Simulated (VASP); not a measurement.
Set up this calculation in VASP 6.6.1, as the native input.

```
Task                   : single point
Functional             : LDA
Potentials or basis    : VASP PAW LDA potentials, release 64 (Ta_sv_GW, N)
Cutoff                 : 700 eV
k mesh                 : 9 × 9 × 8
Occupations            : gaussian, width 0.15 eV
Spin                   : no spin polarisation
Dipole correction      : no
Further INCAR settings : ALGO = Normal; EDIFF = 1e-06; NBANDS = 56
```

The structure of Ta2N lies in POSCAR:

```
Ta2N
1.0
    5.3004953848      0.0000000000      0.0000000000
   -2.6502476924      4.5903636559      0.0000000000
    0.0000000000      0.0000000000      4.7524241620
Ta N
6 3
Direct
    0.7027876405      0.7027876405      0.7526041962
    0.0000000000      0.2972123595      0.7526041962
    0.2972123595      0.0000000000      0.7526041962
    0.2972123595      0.2972123595      0.2473958038
    0.0000000000      0.7027876405      0.2473958038
    0.7027876405      0.0000000000      0.2473958038
    0.6666666667      0.3333333333      0.5000000000
    0.3333333333      0.6666666667      0.5000000000
    0.0000000000      0.0000000000      0.0000000000
```

This cell differs from its parent crystal: atoms shifted along a free coordinate, c/a of the conventional cell at fixed volume 0.8966.

These files were run (other wordings do the same):

INCAR

```
  PREC = Accurate
  ENCUT = 700
  EDIFF = 1E-6
  ISMEAR = 0
  SIGMA = 0.15
  LREAL = False
  LASPH = True
  NELM = 120
  ALGO = Normal
  ISIF = 2
  LWAVE = False
  LCHARG = False
  GGA = CA
  NBANDS = 56
  GGA_COMPAT = False
```

KPOINTS

```
Automatic mesh
0
Gamma
  9 9 8
```

Potentials or basis: VASP PAW LDA potentials, release 64 (Ta_sv_GW, N).

Launch:

```sh
$ cat potpaw_LDA.64/Ta_sv_GW/POTCAR potpaw_LDA.64/N/POTCAR > POTCAR
$ mpirun -np 1 vasp_std > vasp.out
```

It gave:

| Property | Result |
| --- | --- |
| Pressure | 15.8 GPa |
| Largest force | 6.688 eV/Å |
| Band gap on the k mesh | zero (an odd number of electrons rules out a gap without spin polarisation) |

Caveat: the stress differs along the axes, from 13 to 20 GPa; spin-orbit coupling is left out, which moves the levels of the heavy elements; forces of over 1 eV/Å act on the atoms, so gaps and moduli don't describe the material at rest.

It took 13 min on 1 thread of AMD EPYC 9R14 (Zen 4), on a shared host, peak memory 0.63 GiB.
